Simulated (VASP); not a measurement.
Here is a VASP 6.6.1 calculation.

The input INCAR:

```
SYSTEM = Ho
PREC = Accurate
ENCUT = 600
EDIFF = 1E-6
ISMEAR = -1
SIGMA = 0.15
LREAL = .FALSE.
LASPH = .TRUE.
NELM = 200
ALGO = Normal
ISIF = 2
LWAVE = .FALSE.
LCHARG = .TRUE.
ISPIN = 2
MAGMOM = 5.2
LORBIT = 11
LMAXMIX = 6
GGA = CA
LELF = .TRUE.
LVHAR = .TRUE.
NBANDS = 20
GGA_COMPAT = .FALSE.
```

KPOINTS

```
Automatic mesh
0
G
  11 11 11
  0 0 0
```

POSCAR

```
Ho
1.0
   -1.9905175100      1.9905175100      1.9905175100
    1.9905175100     -1.9905175100      1.9905175100
    1.9905175100      1.9905175100     -1.9905175100
Ho
1
Direct
    0.0000000000      0.0000000000      0.0000000000
```

Potentials or basis: VASP PAW PBE potentials, release 64 (Ho).

The run is started by

```console
$ cat potpaw_PBE.64/Ho/POTCAR > POTCAR
$ mpirun -np 1 vasp_std > vasp.out
```

**Question.** Predict the pressure.

**Answer.** -2.4 GPa.

**Question.** What does it give for the net moment?

**Answer.** 3.39 μB per cell.

**Question.** Predict the site moments.

**Answer.** Ho +3.39 μB.

Caveat: the magnetic or orbital state may not be the lowest; the PAW data sets were made with another functional, which shifts forces and pressure a little. The state reached can hang on the start; a lower one may exist.

The LDA single point behind this took 2.8 min (wall time) on one MPI rank of Intel Xeon 8481C. The host was shared with other jobs, which can slow a run.
